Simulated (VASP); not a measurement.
Write the native input for VASP 6.6.1 that does the following.

```yaml
Task: single point
Functional: PBE
Potentials_or_basis: VASP PAW PBE potentials, release 64 (Al, C)
Cutoff: 600 eV
k_mesh: 6 × 6 × 6
Occupations: gaussian, width 0.1 eV
Spin: no spin polarisation
Dipole_correction: no
Further_INCAR_settings: ALGO = Normal; EDIFF = 1e-06; NBANDS = 12
```

The structure of Al2C lies in POSCAR:

```
Al2C
1.0
    0.0000000000      2.8428642521      2.8428642521
    2.8428642521      0.0000000000      2.8428642521
    2.8428642521      2.8428642521      0.0000000000
Al C
2 1
Direct
    0.2500000000      0.2500000000      0.2500000000
    0.0000000000      0.0000000000      0.0000000000
    0.5000000000      0.5000000000      0.5000000000
```

The cell was generated, and may not be a known phase.

These files were run (other wordings do the same):

INCAR

```
  PREC = Accurate
  ENCUT = 600
  EDIFF = 1E-6
  ISMEAR = 0
  SIGMA = 0.1
  LREAL = F
  LASPH = T
  NELM = 120
  ALGO = Normal
  ISIF = 2
  LWAVE = F
  LCHARG = T
  GGA = PE
  LELF = T
  LVHAR = T
  NBANDS = 12
  GGA_COMPAT = F
```

KPOINTS

```
Automatic mesh
0
Gamma
  6 6 6
```

Potentials or basis: VASP PAW PBE potentials, release 64 (Al, C).

Run with:

```sh
$ cat potpaw_PBE.64/Al/POTCAR potpaw_PBE.64/C/POTCAR > POTCAR
$ mpirun -np 1 vasp_std > vasp.out
```

It gave:

The pressure is 0.2 GPa and the band gap on the k mesh is 0.54 eV (least direct gap 0.59 eV).

Run time: 10 s on 1 thread of Intel Xeon 8481C (shared host), peak memory 0.17 GiB.
